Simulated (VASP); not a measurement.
Here is a VASP 6.6.1 calculation.

Contents of INCAR:

```
SYSTEM = LiTi2P3
ALGO = Normal
EDIFF = 1E-6
ENCUT = 750
GGA = PS
GGA_COMPAT = .FALSE.
ISIF = 2
ISMEAR = -1
LASPH = .TRUE.
LCHARG = .FALSE.
LREAL = .FALSE.
LWAVE = .FALSE.
NBANDS = 54
NELM = 120
PREC = Accurate
SIGMA = 0.05
```

The input KPOINTS:

```
k-points
0
G
  4 4 4
  0 0 0
```

Contents of POSCAR:

```
LiTi2P3
1.0
    1.5645177761     -5.7432607795     -0.9540182872
    3.1383357706      6.3147818212      0.9115125702
   -0.0561905279      1.0641469001      7.2439361405
Li Ti P
2 4 6
Direct
   -0.0023648271     -0.0035828048      0.2508183057
   -0.0023965112     -0.0035702750      0.7508000110
    0.6620578253      0.2619505448      0.1014026079
    0.3331470446      0.7308656802     -0.0998099581
    0.6620697426      0.2619528116      0.6014073432
    0.3331342479      0.7308629118      0.4001878773
    0.1010130597      0.7783242986      0.0817111056
    0.8941902697      0.2144922364     -0.0801218380
    0.4976096896      0.4964125316      0.0008446148
    0.1010084595      0.7783236676      0.5817278068
    0.8941880821      0.2144931503      0.4198615684
    0.4976101363      0.4964128850      0.5008468611
```

Potentials or basis: VASP PAW PBE potentials, release 64 (Li_sv, Ti_sv, P).

Run with:

```console
$ cat potpaw_PBE.64/Li_sv/POTCAR potpaw_PBE.64/Ti_sv/POTCAR potpaw_PBE.64/P/POTCAR > POTCAR
$ mpirun -np 1 vasp_std > vasp.out
```

(1) What does it give for the pressure?

(2) What does it give for the largest force?

(3) What does it give for the band gap on the k mesh?

Answers

(1) 0.1 GPa.

(2) 0.012 eV/Å.

(3) zero (bands 42 and 43 overlap by 0.88 eV).

Caveat: the PAW data sets were made with another functional, which shifts forces and pressure a little.

Timing: the PBEsol single point behind this (12 atoms in its input) needed 44 min on one MPI rank of Intel Xeon 8259CL. The host was shared with other jobs.
